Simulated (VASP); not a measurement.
# BrO2 (fluorite type) (Fm-3m) in VASP: notebook, part 2 of 2

VASP 6.6.1.

### 4 Single point, PBE

This run uses another cell than the first one, of 12.83 Å³/atom.

INCAR reads:

```
PREC = Accurate
ENCUT = 600
EDIFF = 1E-6
ISMEAR = -1
SIGMA = 0.06122561905347299
LREAL = False
LASPH = True
NELM = 120
ALGO = Normal
ISIF = 2
LWAVE = False
LCHARG = False
GGA = PE
NBANDS = 16
GGA_COMPAT = False
```

KPOINTS reads:

```
Automatic mesh
0
Gamma
  12 12 12
```

POSCAR reads:

```
BrO2
1.0
    0.0000000000      2.6798722344      2.6798722344
    2.6798722344      0.0000000000      2.6798722344
    2.6798722344      2.6798722344      0.0000000000
Br O
1 2
Direct
    0.0000000000      0.0000000000      0.0000000000
    0.2500000000      0.2500000000      0.2500000000
    0.7500000000      0.7500000000      0.7500000000
```

Potentials or basis: VASP PAW PBE potentials, release 64 (Br, O).

Run with:

```console
> cat potpaw_PBE.64/Br/POTCAR potpaw_PBE.64/O/POTCAR > POTCAR
> mpirun -np 1 vasp_std > vasp.out
```

OUTCAR:

```text
PREC = Accurate
   ENCUT = 600
   EDIFF = 1E-6
   ISMEAR = -1
   LREAL = False
   LASPH = True
   NELM = 120
   ISIF = 2
   GGA = PE

 ion  position               nearest neighbor table
   1  0.000  0.000  0.000-   3 2.32   3 2.32   3 2.32   2 2.32   3 2.32   2 2.32   2 2.32   2 2.32

   2  0.250  0.250  0.250-   1 2.32   1 2.32   1 2.32   1 2.32
   3  0.750  0.750  0.750-   1 2.32   1 2.32   1 2.32   1 2.32

  LATTYP: Found a face centered cubic cell.
 ALAT       =     5.3597444688
[... 648 lines left out ...]

  FORCE on cell =-STRESS in cart. coord.  units (eV):
  Direction    XX          YY          ZZ          XY          YZ          ZX
  --------------------------------------------------------------------------------------
  -------------------------------------------------------------------------------------
  Total       -1.0068958     -1.0068958     -1.0068958     -0.0000000      0.0000000      0.0000000
  in kB      -41.9104993    -41.9104993    -41.9104993     -0.0000000      0.0000000      0.0000000
  external PRESSURE =     -41.9104993 kB  Pullay stress =       0.0000000 kB

 VOLUME and BASIS-vectors are now :
 -----------------------------------------------------------------------------
  energy-cutoff  :      600.00
  volume of cell :       38.49
      direct lattice vectors                 reciprocal lattice vectors
     0.000000000  2.679872234  2.679872234    -0.186576059  0.186576059  0.186576059
     2.679872234  0.000000000  2.679872234     0.186576059 -0.186576059  0.186576059
     2.679872234  2.679872234  0.000000000     0.186576059  0.186576059 -0.186576059

 POSITION                                       TOTAL-FORCE (eV/Angst)
 -----------------------------------------------------------------------------------
      0.00000      0.00000      0.00000         0.000000     -0.000000      0.000000
      1.33994      1.33994      1.33994         0.000000      0.000000      0.000000
      4.01981      4.01981      4.01981        -0.000000     -0.000000     -0.000000
 -----------------------------------------------------------------------------------
    total drift:                               -0.000000     -0.000000      0.000000

  FREE ENERGIE OF THE ION-ELECTRON SYSTEM (eV)
  ---------------------------------------------------
  free  energy   TOTEN  =        -8.2806241405 eV

  energy  without entropy=       -8.2621515197  energy(sigma->0) =       -8.27138783
```

OSZICAR:

```text
N       E                     dE             d eps       ncg     rms          rms(c)
DAV:   1     0.891682257503E+02    0.89168E+02   -0.10646E+04  2304   0.121E+03
DAV:   2    -0.787279439030E+01   -0.97041E+02   -0.93148E+02  2960   0.241E+02
DAV:   3    -0.113506877946E+02   -0.34779E+01   -0.34670E+01  3104   0.459E+01
DAV:   4    -0.113661266482E+02   -0.15439E-01   -0.15438E-01  2784   0.335E+00
DAV:   5    -0.113662184330E+02   -0.91785E-04   -0.91784E-04  3096   0.243E-01    0.190E+01
DAV:   6    -0.905368509188E+01    0.23125E+01   -0.12570E+01  2304   0.297E+01    0.203E+01
DAV:   7    -0.828249416273E+01    0.77119E+00   -0.19976E+00  2456   0.120E+01    0.156E+01
DAV:   8    -0.843317904644E+01   -0.15068E+00   -0.11602E+00  2416   0.911E+00    0.236E+01
DAV:   9    -0.827926723515E+01    0.15391E+00   -0.52722E-01  2320   0.612E+00    0.260E-01
DAV:  10    -0.828052806549E+01   -0.12608E-02   -0.10850E-02  2760   0.850E-01    0.682E-02
DAV:  11    -0.828060962379E+01   -0.81558E-04   -0.15749E-04  3008   0.969E-02    0.212E-01
DAV:  12    -0.828062283859E+01   -0.13215E-04   -0.63866E-05  2504   0.763E-02    0.746E-02
DAV:  13    -0.828062399606E+01   -0.11575E-05   -0.10477E-06  2528   0.784E-03    0.225E-02
DAV:  14    -0.828062414047E+01   -0.14441E-06   -0.13055E-06  1904   0.949E-03
   1 F= -.82806241E+01 E0= -.82713878E+01  d E =-.184726E-01
```

stdout:

```text
POSCAR found type information on POSCAR BrO
 POSCAR found :  2 types and       3 ions
 scaLAPACK will be used
 LDA part: xc-table for (Slater+PW92), standard interpolation
 POSCAR, INCAR and KPOINTS ok, starting setup
 FFT: planning ... GRIDC
 FFT: planning ... GRID_SOFT
 FFT: planning ... GRID
 WAVECAR not read
 entering main loop
```

Wall time 28 s (1 thread of Intel Xeon (Emerald Rapids), shared host); peak memory 0.2 GiB.

Results:

```
Free energy            : -8.2806 eV
Pressure               : -4.2 GPa
Band gap on the k mesh : zero (an odd number of electrons rules out a gap without spin polarisation)
```

Levels at points of the mesh, in eV from the Fermi level:
| k point | band 6 | band 7 | band 8 | band 9 | band 10 | band 11 | band 12 | band 13 | band 14 | band 15 |
| --- | --- | --- | --- | --- | --- | --- | --- | --- | --- | --- |
| (0.00, 0.00, 0.00) | -4.66 | -3.98 | -3.98 | -3.98 | -0.12 | -0.12 | -0.12 | 8.91 | 10.97 | 10.97 |
| (0.50, 0.00, 0.00) | -5.65 | -3.21 | -3.21 | -1.56 | 0.91 | 0.91 | 1.01 | 10.60 | 11.41 | 11.41 |
| (0.50, 0.50, 0.00) | -3.40 | -2.38 | -1.58 | -1.58 | -1.15 | 1.64 | 1.64 | 7.95 | 12.76 | 14.40 |

Caveat: the cell stands under tension; an odd number of electrons without spin polarisation forces a metal; a magnetic or distorted state may lie lower.

### 5 Summary

| level | cell | k mesh | cutoff (eV) | smearing | gap on the mesh (eV) | pressure (GPa) |
| --- | --- | --- | --- | --- | --- | --- |
| r2SCAN | a = 3.677 Å, angles 60.0°, 3 atoms | 11 × 11 × 11 | 660 | fermi-dirac 0.1 eV | none | 2.3 |
| PBE | a = 3.690 Å, angles 60.0°, 3 atoms | 18 × 18 × 18 | 600 | fermi-dirac 0.0612256 eV | none | 4.7 |
| PBE | a = 3.790 Å, angles 60.0°, 3 atoms | 12 × 12 × 12 | 600 | fermi-dirac 0.0612256 eV | none | -4.2 |

Alike in all rows: task single point; potentials or basis VASP PAW PBE potentials, release 64 (Br, O); no spin polarisation.

Caveats: an odd number of electrons without spin polarisation forces a metal; a magnetic or distorted state may lie lower; the PAW data sets were made with another functional, which shifts forces and pressure a little (at least some runs); the cell stands under pressure (at least some runs); the cell stands under tension (at least some runs).

Total energies depend on the potentials used, so only differences within one code and one set of settings carry meaning.
